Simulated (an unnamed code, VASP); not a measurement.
# TePb in VASP and in the unnamed code

The input INCAR:

```
ALGO = Normal
EDIFF = 1E-6
EDIFFG = -0.01
ENCUT = 600
GGA = RP
IBRION = 2
ISIF = 3
ISMEAR = -1
IVDW = 12
LASPH = True
LCHARG = False
LREAL = False
LWAVE = False
NELM = 80
NSW = 80
PREC = Accurate
SIGMA = 0.05
```

File KPOINTS:

```
k-points
0
Gamma
  7 7 7
```

Contents of POSCAR:

```
TePb
1.0
    0.0000000000      3.2310000000      3.2310000000
    3.2310000000      0.0000000000      3.2310000000
    3.2310000000      3.2310000000      0.0000000000
Pb Te
1 1
Direct
    0.0000000000      0.0000000000      0.0000000000
    0.5000000000      0.5000000000      0.5000000000
```

File input.yaml:

```yaml
crystal:
  lattice:
    - [0.0, 3.231, 3.231]
    - [3.231, 0.0, 3.231]
    - [3.231, 3.231, 0.0]
  atoms:
    - { symbol: Pb, position: [0.0, 0.0, 0.0] }
    - { symbol: Te, position: [0.5, 0.5, 0.5] }
kpoints:
  mp_grid: { grid: [7, 7, 7] }
scf:
  occupations: { method: fermi_dirac, width: 0.05 }
hamiltonian:
  xc: rpbe
  dispersion: d3bj
  pseudopotentials: { kind: all_electron, lapw: { basis_error: 0.001 } }
output:
  forces: true
  stress: true
relax:
  f_tol: 0.01
  max_steps: 60
  cell: {}
```

Alike in both runs: task relaxation of cell and atoms; functional RPBE; dispersion D3(BJ); k mesh 7 × 7 × 7; occupations fermi-dirac, width 0.05 eV; no spin polarisation.

```csv
,VASP,unnamed code
version,VASP 6.6.1,unnamed code
potentials or method,"VASP PAW PBE potentials, release 64 (Pb_d, Te), cutoff 600 eV","all-electron LAPW, scalar-relativistic"
```

The unnamed code gave:

| Item | Value |
| --- | --- |
| relaxed volume (Å³/atom) | 26.98 |
| relaxed cell length with the largest relative difference (Å) | 4.241 |

What did VASP give for the same quantities?

Relaxed volume (Å³/atom): 26.96; relaxed cell length with the largest relative difference (Å): 4.241.

VASP's potentials were made for PBE, not for RPBE. The unnamed code ran all-electron here, and VASP with PAW potentials.

Neither program's run includes spin-orbit coupling. Noted on VASP's run: the volume moved by over 15 %. Noted on the unnamed code's run: the volume moved by over 15 %.

Cost of the runs:

- unnamed code: 28 s of wall time on 1 thread of an Arm Neoverse V2, started by `dft run input.yaml --threads 1 --pin off --max-ram 3072MiB --backend cpu --events-out ev --progress --plain --runs-dir out`.

Each run was timed once on a shared host, so it is rough. The unnamed code's time covers its whole relaxation, of 6 steps. The unnamed code was a development build.
